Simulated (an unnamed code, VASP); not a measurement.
# Two plane-wave programs on AlAg

```
Al Ag
1.0
     2.92639    0.00000    0.00000
    -1.46319    2.53433    0.00000
     0.00000    0.00000    4.42760
Al Ag
1 1
Direct
  0.98967 0.97851 0.49531
  0.67650 0.27789 0.01839
```

Alike in both runs: task single point; functional LDA; k mesh 7 × 7 × 4; occupations fermi-dirac, width 0.1 eV; no spin polarisation.

|  | VASP | unnamed code |
| --- | --- | --- |
| version | VASP 6.6.1 | unnamed code |
| potentials or method | VASP PAW LDA potentials, release 64 (Al, Ag) | plane waves, PAW |
| plane-wave cutoff (eV) | 520 | 420 |
| valence electrons in the cell | 14 | 22 |

|  | VASP | unnamed code | unnamed code less VASP |
| --- | --- | --- | --- |
| rms of the force components (eV/Å) | 0.304 | 0.299 | -0.0047 |

LDA's correlation is that of Perdew and Zunger in VASP and of Perdew and Wang (1992) in the unnamed code. Atom by atom the forces differ by 0.005 eV/Å (rms over components). VASP's potentials hold 14 valence electrons a cell and the unnamed code's 22, so a difference there can come from the potentials and not from the codes.
